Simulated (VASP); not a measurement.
# SiC (P6_3mc) in VASP: relaxation of cell and atoms with r2SCAN

Aim: the relaxation of cell and atoms of SiC with r2SCAN.

All numbers are computed with VASP 6.6.1; they aren't measurements. Logs are shortened: lines on timing, memory, paths and dates and some standing lists are left out, and cuts for length are marked.

## (1) The cell of the first run

It takes space group P6_3mc (No. 186, hexagonal). Conventional cell: a = 3.076 Å, b = 3.076 Å, c = 5.048 Å, α = 90.00°, β = 90.00°, γ = 120.00°. Within 2.5 Å of Si (site symmetry 3m) lie 4 C at 1.87 to 1.94 Å. C (site symmetry 3m) has 4 Si at 1.87 to 1.94 Å within 2.5 Å.

## (2) Relaxation of cell and atoms, r2SCAN

Contents of POSCAR:

```
SiC
1.0
    3.0760000000      0.0000000000      0.0000000000
   -1.5380000000      2.6638941420      0.0000000000
    0.0000000000      0.0000000000      5.0480000000
Si C
2 2
Direct
    0.3333333333      0.6666666667      0.0000000000
    0.6666666667      0.3333333333      0.5000000000
    0.3333333333      0.6666666667      0.3850000000
    0.6666666667      0.3333333333      0.8850000000
```

Contents of INCAR.step1:

```
PREC = Accurate
ENCUT = 600
ISMEAR = -1
SIGMA = 0.05
LREAL = False
LASPH = True
NELM = 80
GGA = PE
ALGO = Normal
EDIFF = 1E-4
LWAVE = True
LCHARG = False
```

Contents of INCAR.step2:

```
PREC = Accurate
ENCUT = 600
EDIFF = 1E-6
ISMEAR = -1
SIGMA = 0.05
LREAL = False
LASPH = True
NELM = 80
ALGO = Normal
ISIF = 3
LWAVE = False
LCHARG = False
METAGGA = R2SCAN
LMIXTAU = True
IBRION = 2
NSW = 100
EDIFFG = -0.002
ISTART = 1
```

Contents of KPOINTS:

```
Automatic mesh
0
Gamma
  16 16 8
```

Potentials or basis: VASP PAW PBE potentials, release 64 (Si, C).

Run with:

```sh
> cat potpaw_PBE.64/Si/POTCAR potpaw_PBE.64/C/POTCAR > POTCAR
> cp INCAR.step1 INCAR
> mpirun -np 1 vasp_std > vasp.out
> cp INCAR.step2 INCAR
> mpirun -np 1 vasp_std > vasp.out
```

OUTCAR:

```text
PREC = Accurate
   ENCUT = 600
   EDIFF = 1E-6
   ISMEAR = -1
   LREAL = False
   LASPH = True
   NELM = 80
   ISIF = 3
   METAGGA = R2SCAN
   IBRION = 2
   NSW = 100
   EDIFFG = -0.002
   ISTART = 1

 ion  position               nearest neighbor table
   1  0.333  0.667  0.000-   4 1.87   4 1.87   4 1.87   3 1.94   2 3.09   2 3.09   2 3.09   2 3.09
                             2 3.09   2 3.09
   2  0.667  0.333  0.500-   3 1.87   3 1.87   3 1.87   4 1.94   1 3.09   1 3.09   1 3.09   1 3.09
                             1 3.09   1 3.09
   3  0.333  0.667  0.385-   2 1.87   2 1.87   2 1.87   1 1.94
   4  0.667  0.333  0.885-   1 1.87   1 1.87   1 1.87   2 1.94

  LATTYP: Found a hexagonal cell.
 ALAT       =     3.0760000000
 C/A-ratio  =     1.6410923277

  Lattice vectors:

 A1 = (   3.0760000000,   0.0000000000,   0.0000000000)
 A2 = (  -1.5380000000,   2.6638941420,   0.0000000000)
 A3 = (   0.0000000000,   0.0000000000,   5.0480000000)

Analysis of symmetry for initial positions (statically):
=====================================================================
 Subroutine PRICEL returns:
 Original cell was already a primitive cell.

 Routine SETGRP: Setting up the symmetry group for a
 hexagonal supercell.

 Subroutine GETGRP returns: Found 12 space group operations
 (whereof  6 operations were pure point group operations)
 out of a pool of 24 trial point group operations.

The static configuration has the point symmetry C_3v.
 The point group associated with its full space group is C_6v.

Analysis of symmetry for dynamics (positions and initial velocities):
=====================================================================
 Subroutine PRICEL returns:
 Original cell was already a primitive cell.

 Routine SETGRP: Setting up the symmetry group for a
 hexagonal supercell.

 Subroutine GETGRP returns: Found 12 space group operations
 (whereof  6 operations were pure point group operations)
 out of a pool of 24 trial point group operations.

The dynamic configuration has the point symmetry C_3v.
 The point group associated with its full space group is C_6v.

 Subroutine INISYM returns: Found 12 space group operations
 (whereof  6 operations are pure point group operations),
 and found     1 'primitive' translations

----------------------------------------------------------------------------------------

                                     Primitive cell

  volume of cell :      41.3640

  direct lattice vectors                    reciprocal lattice vectors
     3.076000000  0.000000000  0.000000000     0.325097529  0.187695146  0.000000000
    -1.538000000  2.663894142  0.000000000     0.000000000  0.375390292  0.000000000
     0.000000000  0.000000000  5.048000000     0.000000000  0.000000000  0.198098257

  length of vectors
     3.076000000  3.076000000  5.048000000     0.375390292  0.375390292  0.198098257

  position of ions in fractional coordinates (direct lattice)
     0.333333333  0.666666667  0.000000000
     0.666666667  0.333333333  0.500000000
     0.333333333  0.666666667  0.385000000
     0.666666667  0.333333333  0.885000000

  ion indices of the primitive-cell ions
   primitive index   ion index
                 1           1
                 2           2
                 3           3
                 4           4

----------------------------------------------------------------------------------------

 KPOINTS: Automatic mesh

Automatic generation of k-mesh.
 Grid dimensions read from file:
 generate k-points for:   16   16    8

 Generating k-lattice:

  Cartesian coordinates                     Fractional coordinates (reciprocal lattice)
     0.020318596  0.011730947  0.000000000     0.062500000  0.000000000  0.000000000
     0.000000000  0.023461893  0.000000000     0.000000000  0.062500000  0.000000000
     0.000000000  0.000000000  0.024762282     0.000000000  0.000000000  0.125000000

  Length of vectors
     0.023461893  0.023461893  0.024762282

  Shift w.r.t. Gamma in fractional coordinates (k-lattice)
     0.000000000  0.000000000  0.000000000

 Subroutine IBZKPT returns following result:
 ===========================================

 Found    150 irreducible k-points:

 Following reciprocal coordinates:
            Coordinates               Weight
  0.000000  0.000000  0.000000      1.000000
  0.062500  0.000000  0.000000      6.000000
  0.125000  0.000000  0.000000      6.000000
  0.187500 -0.000000  0.000000      6.000000
  0.250000  0.000000  0.000000      6.000000
  0.312500  0.000000  0.000000      6.000000
[... 16 lines left out ...]
  0.187500  0.187500  0.000000      6.000000
  0.250000  0.187500  0.000000     12.000000
 [... further k-points ...]
   k-points           NKPTS =    150   k-points in BZ     NKDIM =    150   number of bands    NBANDS=     12
   number of dos      NEDOS =    301   number of ions     NIONS =      4
   total plane-waves  NPLWV =  31360
   dimension x,y,z NGX =    28 NGY =   28 NGZ =   40
   dimension x,y,z NGXF=    56 NGYF=   56 NGZF=   80
   ions per type =               2   2
   NGX,Y,Z   is equivalent  to a cutoff of  15.13, 15.13, 13.17 a.u.
   NGXF,Y,Z  is equivalent  to a cutoff of  30.27, 30.27, 26.35 a.u.
 SYSTEM =  unknown system
   PREC   = accura    normal or accurate (medium, high low for compatibility)
   ISTART =      1    job   : 0-new  1-cont  2-samecut
   ICHARG =      0    charge: 1-file 2-atom 10-const
   ISPIN  =      1    spin polarized calculation?
   LNONCOLLINEAR =      F non collinear calculations
   LSORBIT =      F    spin-orbit coupling
   LASPH  =      T    aspherical Exc in radial PAW
   ENCUT  =  600.0 eV  44.10 Ry    6.64 a.u.   6.14  6.14 10.08*2*pi/ulx,y,z
   NELM   =     80;   NELMIN=  2; NELMDL=  0     # of ELM steps
   EDIFF  = 0.1E-05   stopping-criterion for ELM
   LREAL  =      F    real-space projection
   EDIFFG = -.2E-02   stopping-criterion for IOM
   NSW    =    100    number of steps for IOM
   IBRION =      2    ionic relax: 0-MD 1-quasi-New 2-CG
   NFREE  =      1    steps in history (QN), initial steepest desc. (CG)
   ISIF   =      3    stress and relaxation
   ISYM   =      2    0-nonsym 1-usesym 2-fastsym
   POTIM  = 0.5000    time-step for ionic-motion
   TEBEG  =    0.0;   TEEND  =   0.0 temperature during run
   PSTRESS=    0.0 pullay stress
   NELECT =      16.0000    total number of electrons
   NUPDOWN=      -1.0000    fix difference up-down
   EMIN   =  10.00;   EMAX   =-10.00  energy-range for DOS
   EFERMI =   0.00;   METHOD = LEGACY
   ISMEAR =    -1;   SIGMA  =   0.05  broadening in eV -4-tet -1-fermi 0-gaus
   EFERMI_NEDOS =   21; number of points for ismear=-14 and -15
   IALGO  =     38    algorithm
   IMIX   =      4    mixing-type and parameters
     AMIX     =   0.40;   BMIX     =  1.00
     AMIX_MAG =   1.60;   BMIX_MAG =  1.00
  volume/ion in A,a.u.               =      10.34        69.78
  Fermi-wavevector in a.u.,A,eV,Ry     =   1.192817  2.254098 19.358549  1.422813
  Thomas-Fermi vector in A             =   2.328847
   LORBIT       =      0    0 simple, 1 ext, 2 COOP (PROOUT), +10 PAW based schemes
   METAGGA = R2SCAN    functional components
   LHFCALC =     F    Hartree Fock is set to
   AEXX    =    0.0000 exact exchange contribution
   IVDW    =     0    specifies the selected vdW correction
   LEPSILON=     F    determine dielectric tensor
   LRPA    =     F    only Hartree local field effects (RPA)
 conjugate gradient relaxation of ions
 non-spin polarized calculation
  energy-cutoff  :      600.00
  volume of cell :       41.36
 maximum number of plane-waves:      1402
 NGX is ok and might be reduce to    28

--------------------------------------- Ionic step        1  -------------------------------------------

 number of electron      16.0000001 magnetization

 Free energy of the ion-electron system (eV)
  ---------------------------------------------------
  ext. energy  EPLUGINS =         0.00000000
  ---------------------------------------------------
  free energy    TOTEN  =       -38.60494265 eV

  energy without entropy =      -38.60494265  energy(sigma->0) =      -38.60494265

------------------------ aborting loop because EDIFF is reached ----------------------------------------

  FORCE on cell =-STRESS in cart. coord.  units (eV):
  Direction    XX          YY          ZZ          XY          YZ          ZX
  --------------------------------------------------------------------------------------
  -------------------------------------------------------------------------------------
  Total        0.3060891      0.3060891     -0.7474413      0.0000000      0.0000000      0.0000000
  in kB       11.8559345     11.8559345    -28.9510979      0.0000000      0.0000000      0.0000000
  external PRESSURE =      -1.7464096 kB  Pullay stress =       0.0000000 kB
[... 95 lines left out ...]
  FREE ENERGIE OF THE ION-ELECTRON SYSTEM (eV)
  ---------------------------------------------------
  free  energy   TOTEN  =       -38.6394234708 eV

  energy  without entropy=      -38.6394234707  energy(sigma->0) =      -38.63942347

[... ionic steps 4 to 10 ...]

--------------------------------------- Ionic step       11  -------------------------------------------

 number of electron      16.0000000 magnetization

------------------------ aborting loop because EDIFF is reached ----------------------------------------
[... 71 lines left out ...]
--------------------------------------- Ionic step       13  -------------------------------------------

 number of electron      16.0000000 magnetization

 Free energy of the ion-electron system (eV)
  ---------------------------------------------------
  ext. energy  EPLUGINS =         0.00000000
  ---------------------------------------------------
  free energy    TOTEN  =       -38.64198462 eV

  energy without entropy =      -38.64198462  energy(sigma->0) =      -38.64198462

 E-fermi :   9.1390     XC(G=0): -11.9357

 val. band max:        8.1620970034   @ k =   0.0000   0.0000   0.0000
 cond. band min:      10.8820332373   @ k =   0.3125   0.3125   0.0000
 fundamental gap:      2.7199362339
 Fermi energy:         9.1390090482

 k-point     1 :       0.0000    0.0000    0.0000
  band No.  band energies     occupation
      1      -8.2049      2.00000
      2      -4.5719      2.00000
      3      -0.8393      2.00000
      4       6.7760      2.00000
      5       6.7760      2.00000
      6       8.0473      2.00000
      7       8.1621      2.00000
      8       8.1621      2.00000
      9      13.5553      0.00000
     10      14.9543      0.00000
     11      15.3633      0.00000
     12      15.3633      0.00000
[... 331 lines left out ...]
 k-point    24 :       0.2500    0.1875    0.0000
  band No.  band energies     occupation
      1      -5.7593      2.00000
      2      -2.9648      2.00000
      3       0.7041      2.00000
      4       2.1029      2.00000
      5       2.6635      2.00000
      6       3.9470      2.00000
      7       5.7650      2.00000
      8       5.9522      2.00000
      9      12.4396      0.00000
     10      14.6886      0.00000
     11      16.2294      0.00000
     12      16.7785      0.00000

 [... further k-points ...]
[... 5 lines left out ...]
  --------------------------------------------------------------------------------------
  -------------------------------------------------------------------------------------
  Total        0.0006349      0.0006349     -0.0055883      0.0000000      0.0000000     -0.0000000
  in kB        0.0246398      0.0246398     -0.2168686      0.0000000      0.0000000     -0.0000000
  external PRESSURE =      -0.0558630 kB  Pullay stress =       0.0000000 kB
[... 19 lines left out ...]
  FREE ENERGIE OF THE ION-ELECTRON SYSTEM (eV)
  ---------------------------------------------------
  free  energy   TOTEN  =       -38.6419846155 eV

  energy  without entropy=      -38.6419846154  energy(sigma->0) =      -38.64198462

 reached required accuracy - stopping structural energy minimisation
```

Run time: 55 min. Hardware: 1 thread of Intel Xeon 8259CL, shared host; peak memory 0.25 GiB.

What came out:

```yaml
Free_energy: -38.6420 eV
Relaxed_volume: 10.32 Å³/atom
Relaxed_cell: a = 3.074 Å, b = 3.074 Å, c = 5.046 Å, α = 90.00°, β = 90.00°, γ = 120.00°
Space_group_after_relaxing_to_0.1_Å: P6_3mc (No. 186)
Energy_gained_by_relaxing: 9.3 meV/atom
Ionic_steps: 13
Pressure_after_relaxing: 0.0 GPa
Band_gap_on_the_k_mesh: 2.72 eV (least direct gap 4.49 eV)
```

Step by step:
| step | energy change (eV) | largest force (eV/Å) | pressure (GPa) | volume (Å³) |
| --- | --- | --- | --- | --- |
| 1 | 0.0000 | 0.7709 | -0.17 | 41.36 |
| 2 | -0.0060 | 0.6954 | 0.16 | 41.29 |
| 3 | -0.0345 | 0.0556 | -0.26 | 41.33 |
| 4 | -0.0368 | 0.0158 | 0.30 | 41.23 |
| 5 | -0.0370 | 0.0022 | 0.16 | 41.25 |
| 6 | -0.0370 | 0.0005 | 0.17 | 41.25 |
| 7 | -0.0370 | 0.0017 | -0.12 | 41.31 |
| 8 | -0.0370 | 0.0010 | -0.02 | 41.28 |
| 9 | -0.0370 | 0.0007 | 0.02 | 41.28 |
| 10 | -0.0370 | 0.0008 | 0.02 | 41.28 |
| 11 | -0.0370 | 0.0009 | 0.01 | 41.28 |
| 12 | -0.0370 | 0.0009 | 0.01 | 41.28 |
| 13 | -0.0370 | 0.0016 | -0.01 | 41.29 |

Final structure:
```cif
data_structure
_symmetry_space_group_name_H-M 'P 1'
_symmetry_Int_Tables_number 1
_cell_length_a 3.0738
_cell_length_b 3.0738
_cell_length_c 5.0456
_cell_angle_alpha 90.000
_cell_angle_beta 90.000
_cell_angle_gamma 120.000
_cell_volume 41.29
loop_
_atom_site_label
_atom_site_type_symbol
_atom_site_fract_x
_atom_site_fract_y
_atom_site_fract_z
_atom_site_occupancy
Si1 Si 0.33333 0.66667 0.00461 1
Si2 Si 0.66667 0.33333 0.50461 1
C1 C 0.33333 0.66667 0.38039 1
C2 C 0.66667 0.33333 0.88039 1
```

Caveat: the PAW data sets were made with another functional, which shifts forces and pressure a little.
